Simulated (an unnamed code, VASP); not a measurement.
# RbBr in VASP and in the unnamed code

```
CELL_PARAMETERS angstrom
0.04326 3.46083 3.46083
3.46083 0.04326 3.46083
3.50409 3.50409 0.00000
ATOMIC_POSITIONS crystal
Rb 0.00000 0.00000 0.00000
Br 0.50000 0.50000 0.50000
```

Change from the starting cell: shear_xy strain +2.5%.

Alike in both runs: task single point; functional PBE; k mesh 6 × 6 × 6; occupations fermi-dirac, width 0.02 eV; no spin polarisation.

```csv
,VASP,unnamed code
version,VASP 6.6.1,unnamed code
potentials or method,"VASP PAW PBE potentials, release 64 (Rb_sv, Br)","plane waves, PAW"
plane-wave cutoff (eV),520,420
valence electrons in the cell,16,16
```

VASP gave:

```
gap on the k mesh at the Fermi level (eV)                     : 4.27
pressure (GPa)                                                : 0.6
traceless stress, the component that is largest in VASP (GPa) : -0.10
```

Task: Which values does the unnamed code return?

Result: gap on the k mesh at the Fermi level (eV): 4.27; pressure (GPa): 0.5; traceless stress, the component that is largest in VASP (GPa): -0.10.

Run times:

- unnamed code: 0.89 s of wall time on 4 threads of an Arm Neoverse V2, started by `dft run input.yaml --threads 4 --pin off --max-ram 4608MiB --backend cpu --events-out ev --progress --plain --runs-dir out`.

Each time is that of a single run on a shared host, so it is rough. A time includes anything else that the run computed. The unnamed code was a development build.
